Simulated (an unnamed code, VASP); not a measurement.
**SrOs2 in VASP and in the unnamed code**

```
Sr Os
1.0
     4.13197    0.00000    0.00000
    -2.06598    3.57839    0.00000
     0.00000    0.00000    5.05888
Sr Os
1 2
Cartesian
  0.0000 0.0000 0.0000
  0.0000 2.3856 2.4604
  2.0660 1.1928 2.5985
```

Change from the starting cell: species swapped into the ZrSe2 type (P-3m1, No. 164).

Alike in both runs: functional PBE; k mesh 6 × 6 × 4; occupations gaussian, width 0.1 eV; no spin polarisation.

The unnamed code relaxed the structure, and its values are those at the end. VASP's run is a single point on that final structure, the one shown.

```csv
,VASP,unnamed code
version,VASP 6.6.1,unnamed code
potentials or method,"VASP PAW PBE potentials, release 64 (Sr_sv, Os)","scalar-relativistic, plane waves, PAW"
plane-wave cutoff (eV),520,420
valence electrons in the cell,26,42
```

The unnamed code gave:

| Quantity | Value |
| --- | --- |
| gap on the k mesh at the Fermi level (eV) | none |
| pressure (GPa) | 0.1 |
| rms of the force components (eV/Å) | 0.001 |

Q: Which values does VASP return?

A: gap on the k mesh at the Fermi level (eV): none; pressure (GPa): -0.4; rms of the force components (eV/Å): 0.009.

A gap of «none» marks a metal or a gap that the smearing closes. VASP's potentials hold 26 valence electrons a cell and the unnamed code's 42, so a difference there can come from the potentials and not from the codes.

Spin-orbit coupling is off throughout.

Cost of the runs:

|  | VASP | unnamed code |
| --- | --- | --- |
| wall time | not given | 46 s |
| run on | 1 core | 1 thread |
| processor | Intel Xeon Platinum 8259CL (Skylake/Cascade Lake) | Arm Neoverse V1 |
| launch command | `mpirun -np 1 vasp_std > vasp.out` | `dft run input.yaml --threads 1 --pin off --max-ram 2048MiB --backend cpu --events-out ev --progress --plain --runs-dir out` |

Each time is that of a single run on a shared host, so it is rough. The unnamed code's time covers its whole relaxation, of 20 steps. The unnamed code was a development build.
